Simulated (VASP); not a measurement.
# DyMgF (P4/nmm) in VASP: notebook, part 2 of 2

VASP 6.6.1. Earlier steps stand in the parts before.

## Step 4: Single point, PBE (20.38 Å³/atom)

This run uses another cell than the first one, of 20.38 Å³/atom.

The input, INCAR:

```
PREC     = Accurate       # precision mode
ENCUT    = 600            # plane-wave cutoff, eV
EDIFF    = 1E-6           # SCF threshold, eV
ISMEAR   = 0              # smearing method
SIGMA    = 0.1            # smearing width, eV
LREAL    = False          # projectors in reciprocal space
LASPH    = True           # aspherical terms in the spheres
NELM     = 200            # most SCF steps
ALGO     = Normal         # electronic algorithm
ISIF     = 2              # what is computed and relaxed
LWAVE    = False          # write WAVECAR
LCHARG   = False          # write CHGCAR
GGA      = PE             # functional
NBANDS   = 27             # bands
GGA_COMPAT= False        
LMAXMIX  = 6              # l up to which the mixer works
```

The input, KPOINTS:

```
regular mesh
0
Gamma
  10 10 4
```

The input, POSCAR:

```
DyMgF
1.0
    3.4571645193      0.0000000000      0.0000000000
    0.0000000000      3.4571645193      0.0000000000
    0.0000000000      0.0000000000     10.2311667373
Dy Mg F
2 2 2
Direct
    0.0000000000      0.5000000000      0.3772133146
    0.5000000000      0.0000000000      0.6227866854
    0.0000000000      0.5000000000      0.8827543668
    0.5000000000      0.0000000000      0.1172456332
    0.0000000000      0.0000000000      0.0000000000
    0.5000000000      0.5000000000      0.0000000000
```

Potentials or basis: VASP PAW PBE potentials, release 64 (Dy_3, Mg, F), 4f in core.

Command:

```bash
$ cat potpaw_PBE.64/Dy_3/POTCAR potpaw_PBE.64/Mg/POTCAR potpaw_PBE.64/F/POTCAR > POTCAR
$ mpirun -np 1 vasp_std > vasp.out
```

OUTCAR:

```text
PREC = Accurate
   ENCUT = 600
   EDIFF = 1E-6
   ISMEAR = 0
   LREAL = False
   LASPH = True
   NELM = 200
   ISIF = 2
   GGA = PE

 ion  position               nearest neighbor table
   1  0.000  0.500  0.377-   2 3.51   2 3.51   2 3.51   2 3.51   4 3.61   4 3.61   4 3.61   4 3.61

   2  0.500  0.000  0.623-   1 3.51   1 3.51   1 3.51   1 3.51   3 3.61   3 3.61   3 3.61   3 3.61

   3  0.000  0.500  0.883-   5 2.10   6 2.10   5 2.10   6 2.10   4 3.43   4 3.43   4 3.43   4 3.43
                             2 3.61   2 3.61   2 3.61   2 3.61
   4  0.500  0.000  0.117-   5 2.10   6 2.10   6 2.10   5 2.10   3 3.43   3 3.43   3 3.43   3 3.43
                             1 3.61   1 3.61   1 3.61   1 3.61
   5  0.000  0.000  0.000-   3 2.10   4 2.10   3 2.10   4 2.10
   6  0.500  0.500  0.000-   3 2.10   4 2.10   4 2.10   3 2.10

  LATTYP: Found a simple tetragonal cell.
 ALAT       =     3.4571645193
 C/A-ratio  =     2.9594098517

  Lattice vectors:

 A1 = (   3.4571645193,   0.0000000000,   0.0000000000)
 A2 = (   0.0000000000,   3.4571645193,   0.0000000000)
 A3 = (   0.0000000000,   0.0000000000,  10.2311667373)

Analysis of symmetry for initial positions (statically):
=====================================================================
 Subroutine PRICEL returns:
 Original cell was already a primitive cell.

 Routine SETGRP: Setting up the symmetry group for a
 simple tetragonal supercell.

 Subroutine GETGRP returns: Found 16 space group operations
 (whereof  8 operations were pure point group operations)
 out of a pool of 16 trial point group operations.

The static configuration has the point symmetry D_2d.
 The point group associated with its full space group is D_4h.

Analysis of symmetry for dynamics (positions and initial velocities):
=====================================================================
 Subroutine PRICEL returns:
 Original cell was already a primitive cell.

[... 138 lines left out ...]
  Fermi-wavevector in a.u.,A,eV,Ry     =   1.089065  2.058035 16.137369  1.186063
  Thomas-Fermi vector in A             =   2.225260
   LORBIT       =      0    0 simple, 1 ext, 2 COOP (PROOUT), +10 PAW based schemes
   GGA     = PE    functional components
   LHFCALC =     F    Hartree Fock is set to
   AEXX    =    0.0000 exact exchange contribution
   IVDW    =     0    specifies the selected vdW correction
   LEPSILON=     F    determine dielectric tensor
   LRPA    =     F    only Hartree local field effects (RPA)
 non-spin polarized calculation
 Gauss-broadening in eV      SIGMA  =   0.10
  energy-cutoff  :      600.00
  volume of cell :      122.28
 maximum number of plane-waves:      4120
 NGX is ok and might be reduce to    28

 number of electron      35.9999985 magnetization

 Free energy of the ion-electron system (eV)
  ---------------------------------------------------
  ext. energy  EPLUGINS =         0.00000000
  ---------------------------------------------------
  free energy    TOTEN  =       -25.33693961 eV

  energy without entropy =      -25.32207056  energy(sigma->0) =      -25.32950508

 E-fermi :   3.2614     XC(G=0):  -9.4539

 val. band max:        3.2601168779   @ k =   0.3000   0.1000   0.5000
 cond. band min:       3.2654508740   @ k =   0.4000   0.4000   0.5000
 fundamental gap:      0.0053339961
 Fermi energy:         3.2613646528

 k-point     1 :       0.0000    0.0000    0.0000
  band No.  band energies     occupation
      1     -23.1467      2.00000
      2     -21.8079      2.00000
      3     -20.1817      2.00000
      4     -19.8420      2.00000
      5     -19.8420      2.00000
      6     -19.8237      2.00000
[... 709 lines left out ...]
     26       7.9879      0.00000
     27       8.3437      0.00000

 [... further k-points ...]

------------------------ aborting loop because EDIFF is reached ----------------------------------------

  FORCE on cell =-STRESS in cart. coord.  units (eV):
  Direction    XX          YY          ZZ          XY          YZ          ZX
  --------------------------------------------------------------------------------------
  -------------------------------------------------------------------------------------
  Total        1.0835322      1.0835322      1.0595640      0.0000000      0.0000000     -0.0000000
  in kB       14.1966916     14.1966916     13.8826547      0.0000000      0.0000000     -0.0000000
  external PRESSURE =      14.0920126 kB  Pullay stress =       0.0000000 kB

 VOLUME and BASIS-vectors are now :
 -----------------------------------------------------------------------------
  energy-cutoff  :      600.00
  volume of cell :      122.28
      direct lattice vectors                 reciprocal lattice vectors
     3.457164519  0.000000000  0.000000000     0.289254386  0.000000000  0.000000000
     0.000000000  3.457164519  0.000000000     0.000000000  0.289254386  0.000000000
     0.000000000  0.000000000 10.231166737     0.000000000  0.000000000  0.097740563

 POSITION                                       TOTAL-FORCE (eV/Angst)
 -----------------------------------------------------------------------------------
      0.00000      1.72858      3.85933        -0.000000     -0.000000     -0.035700
      1.72858      0.00000      6.37183        -0.000000      0.000000      0.035700
      0.00000      1.72858      9.03161        -0.000000     -0.000000      0.043743
      1.72858      0.00000      1.19956         0.000000     -0.000000     -0.043743
      0.00000      0.00000      0.00000         0.000000      0.000000      0.000000
      1.72858      1.72858      0.00000         0.000000     -0.000000      0.000000
 -----------------------------------------------------------------------------------
    total drift:                                0.000000      0.000000      0.000000

  FREE ENERGIE OF THE ION-ELECTRON SYSTEM (eV)
  ---------------------------------------------------
  free  energy   TOTEN  =       -25.3369396118 eV

  energy  without entropy=      -25.3220705576  energy(sigma->0) =      -25.32950508
```

OSZICAR:

```text
N       E                     dE             d eps       ncg     rms          rms(c)
DAV:   1     0.254259745207E+03    0.25426E+03   -0.16770E+04  3402   0.132E+03
DAV:   2     0.158231482417E+02   -0.23844E+03   -0.22761E+03  3498   0.381E+02
DAV:   3    -0.251011573790E+02   -0.40924E+02   -0.39575E+02  5244   0.994E+01
DAV:   4    -0.273119641631E+02   -0.22108E+01   -0.21864E+01  4060   0.207E+01
DAV:   5    -0.273777926058E+02   -0.65828E-01   -0.65727E-01  4419   0.424E+00    0.290E+01
DAV:   6    -0.253601257842E+02    0.20177E+01   -0.95278E+00  3806   0.141E+01    0.129E+01
DAV:   7    -0.253416893258E+02    0.18436E-01   -0.31039E-01  4348   0.355E+00    0.429E+00
DAV:   8    -0.253370795309E+02    0.46098E-02   -0.37569E-02  4084   0.136E+00    0.455E-01
DAV:   9    -0.253371143024E+02   -0.34772E-04   -0.41963E-03  4276   0.363E-01    0.160E-01
DAV:  10    -0.253369640397E+02    0.15026E-03   -0.11507E-03  4360   0.191E-01    0.107E-01
DAV:  11    -0.253369435497E+02    0.20490E-04   -0.17732E-04  3996   0.687E-02    0.242E-02
DAV:  12    -0.253369395600E+02    0.39897E-05   -0.37483E-05  4583   0.350E-02    0.651E-03
DAV:  13    -0.253369396118E+02   -0.51844E-07   -0.30356E-06  3828   0.978E-03
   1 F= -.25336940E+02 E0= -.25329505E+02  d E =-.148691E-01
```

Run time: 3.8 min. Hardware: 1 thread of Intel Xeon Platinum 8488C (Sapphire Rapids), shared host; peak memory 0.41 GiB.

What came out:

- Free energy: -25.3369 eV
- Pressure: 1.4 GPa
- Largest force: 0.044 eV/Å
- Band gap on the k mesh: zero (bands 18 and 19 overlap by 0.66 eV)

Forces in eV/Å, atoms in the order of the input:
```
Dy   0.000  0.000 -0.036
Dy   0.000  0.000  0.036
Mg   0.000  0.000  0.044
Mg   0.000  0.000 -0.044
F    0.000  0.000  0.000
F    0.000  0.000  0.000
```

Caveat: spin-orbit coupling is left out, which moves the levels of the heavy elements; the 4f electrons are frozen in the core, so they carry no moment and show no levels; the run has no spin polarisation.

## Step 5: Single point, PBE

This run uses another cell than the first one, of 21.01 Å³/atom.

The input, INCAR:

```
  PREC = Accurate
  ENCUT = 600
  EDIFF = 1E-6
  ISMEAR = 0
  SIGMA = 0.1
  LREAL = False
  LASPH = True
  NELM = 200
  ALGO = Normal
  ISIF = 2
  LWAVE = False
  LCHARG = False
  GGA = PE
  NBANDS = 27
  GGA_COMPAT = False
  LMAXMIX = 6
```

KPOINTS is that of step 4.

The input, POSCAR:

```
DyMgF
1.0
    3.4910338943      0.0000000000      0.0000000000
    0.0000000000      3.4910338943      0.0000000000
    0.0000000000      0.0000000000     10.3439256866
Dy Mg F
2 2 2
Direct
    0.0000000000      0.5000000000      0.3778108790
    0.5000000000      0.0000000000      0.6221891210
    0.0000000000      0.5000000000      0.8841791405
    0.5000000000      0.0000000000      0.1158208595
    0.0000000000      0.0000000000      0.0000000000
    0.5000000000      0.5000000000      0.0000000000
```

Command:

```bash
$ cat potpaw_PBE.64/Dy_3/POTCAR potpaw_PBE.64/Mg/POTCAR potpaw_PBE.64/F/POTCAR > POTCAR
$ mpirun -np 1 vasp_std > vasp.out
```

Wall time 3.5 min (1 thread of Intel Xeon Platinum 8488C (Sapphire Rapids), shared host); peak memory 0.42 GiB.

The run converged. Its results:

* Free energy: -25.3563 eV
* Pressure: -0.1 GPa
* Largest force: 0.035 eV/Å
* Band gap on the k mesh: zero (bands 18 and 19 overlap by 0.60 eV)

Forces on the atoms (eV/Å):
```
Dy   0.000  0.000 -0.035
Dy   0.000  0.000  0.035
Mg   0.000  0.000  0.032
Mg   0.000  0.000 -0.032
F    0.000  0.000  0.000
F    0.000  0.000  0.000
```

Levels at points of the mesh, in eV from the Fermi level:
```
           k point  band 14  band 15  band 16  band 17  band 18  band 19  band 20  band 21  band 22  band 23
(0.00, 0.00, 0.00)    -5.81    -4.68    -3.02    -1.66    -0.59    -0.45     0.90     2.57     2.70     2.70
(0.50, 0.00, 0.00)    -7.19    -1.68    -1.68    -1.03    -1.03     1.03     1.03     1.11     1.11     2.54
(0.50, 0.50, 0.00)    -5.49    -1.38    -1.38    -0.39    -0.39     1.41     1.41     2.07     2.07     2.37
(0.00, 0.00, 0.50)    -5.81    -4.40    -3.62    -1.17    -0.62    -0.44     0.89     2.61     2.69     2.69
(0.50, 0.00, 0.50)    -7.19    -1.76    -1.76    -0.89    -0.89     0.93     0.93     1.10     1.10     2.54
(0.50, 0.50, 0.50)    -5.49    -1.39    -1.39    -0.32    -0.32     1.10     1.10     2.30     2.30     2.75
```

Caveat: spin-orbit coupling is left out, which moves the levels of the heavy elements; the 4f electrons are frozen in the core, so they carry no moment and show no levels; the run has no spin polarisation. With open d or f shells a metallic result of PBE can be an artefact of self-interaction; +U or a hybrid may open a gap.

## Step 6: Single point, PBE

This run uses another cell than the first one, of 22.12 Å³/atom.

The input, INCAR:

```
SYSTEM = DyMgF
ALGO = Normal
EDIFF = 1E-6
ENCUT = 600
GGA = PE
GGA_COMPAT = .FALSE.
ISIF = 2
ISMEAR = 0
LASPH = .TRUE.
LCHARG = .FALSE.
LMAXMIX = 6
LREAL = .FALSE.
LWAVE = .FALSE.
NBANDS = 27
NELM = 200
PREC = Accurate
SIGMA = 0.2
```

The input, KPOINTS:

```
k-points
0
G
  4 4 3
  0 0 0
```

The input, POSCAR:

```
DyMgF
1.0
    3.9191547001      0.0000000000      0.0000000000
    0.0000000000      3.9191547001      0.0000000000
    0.0000000000      0.0000000000      8.6422411065
Dy Mg F
2 2 2
Direct
    0.0000000000      0.5000000000      0.3113617348
    0.5000000000      0.0000000000      0.6886382652
    0.0000000000      0.0000000000      0.0000000000
    0.5000000000      0.5000000000      0.0000000000
    0.0000000000      0.5000000000      0.5626190625
    0.5000000000      0.0000000000      0.4373809375
```

Potentials or basis: VASP PAW PBE potentials, release 64 (Dy_3, Mg, F), 4f in core.

Command:

```bash
$ cat potpaw_PBE.64/Dy_3/POTCAR potpaw_PBE.64/Mg/POTCAR potpaw_PBE.64/F/POTCAR > POTCAR
$ mpirun -np 1 vasp_std > vasp.out
```

Wall time 46 s (1 thread of Intel Xeon 8481C, shared host); peak memory 0.28 GiB.

The run converged. Its results:

| Property | Result |
| --- | --- |
| Free energy | -23.7142 eV |
| Pressure | 0.4 GPa |
| Largest force | 0.157 eV/Å |
| Band gap on the k mesh | zero (bands 18 and 19 overlap by 0.07 eV) |

Forces in eV/Å, atoms in the order of the input:
```
Dy   0.000  0.000 -0.110
Dy   0.000  0.000  0.110
Mg   0.000  0.000  0.000
Mg   0.000  0.000  0.000
F    0.000  0.000  0.157
F    0.000  0.000 -0.157
```

Stress tensor (GPa, compression positive):
```
-0.09  0.00  0.00
 0.00 -0.09  0.00
 0.00  0.00  1.26
```

Levels at points of the mesh, in eV from the Fermi level:
```tsv
k point	band 16	band 17	band 18	band 19	band 20	band 21
(0.00, 0.00, 0.00)	-2.20	-1.16	-0.70	-0.11	0.85	1.65
(0.50, 0.00, 0.00)	-3.39	-0.62	-0.62	0.65	0.65	2.13
(0.50, 0.50, 0.00)	-1.42	-1.30	-1.30	0.47	0.47	1.05
```

Caveat: the k points lie up to 0.40 Å⁻¹ apart; spin-orbit coupling is left out, which moves the levels of the heavy elements; the 4f electrons are frozen in the core, so they carry no moment and show no levels; the run has no spin polarisation.

## Step 7: The runs side by side

```csv
cell,k mesh,smearing,gap on the mesh (eV),pressure (GPa),largest force (eV/Å)
"a = 3.387, b = 3.387, c = 10.002 Å, 6 atoms, atomic positions A",10 × 10 × 4,gaussian 0.1 eV,none,5.1,0.05
"a = 3.422, b = 3.422, c = 10.117 Å, 6 atoms, atomic positions B",10 × 10 × 4,gaussian 0.1 eV,none,3.1,0.05
"a = 3.457, b = 3.457, c = 10.231 Å, 6 atoms, atomic positions C",10 × 10 × 4,gaussian 0.1 eV,none,1.4,0.04
"a = 3.491, b = 3.491, c = 10.344 Å, 6 atoms, atomic positions D",10 × 10 × 4,gaussian 0.1 eV,none,-0.1,0.04
"a = 3.919, b = 3.919, c = 8.642 Å, 6 atoms, atomic positions E",4 × 4 × 3,gaussian 0.2 eV,none,0.4,0.16
```

Alike in all rows: task single point; level PBE; potentials or basis VASP PAW PBE potentials, release 64 (Dy_3, Mg, F), 4f in core; no spin polarisation; cutoff (eV) 600.

Caveats: some runs use coarse meshes; spin-orbit coupling is left out, which moves the levels of the heavy elements; the 4f electrons are frozen in the core, so they carry no moment and show no levels; the run has no spin polarisation; the cell stands under pressure (at least some runs).

Total energies depend on the potentials used, so only differences within one code and one set of settings carry meaning.

The gap in the log of VASP goes by the Fermi energy; the results here count the filled bands.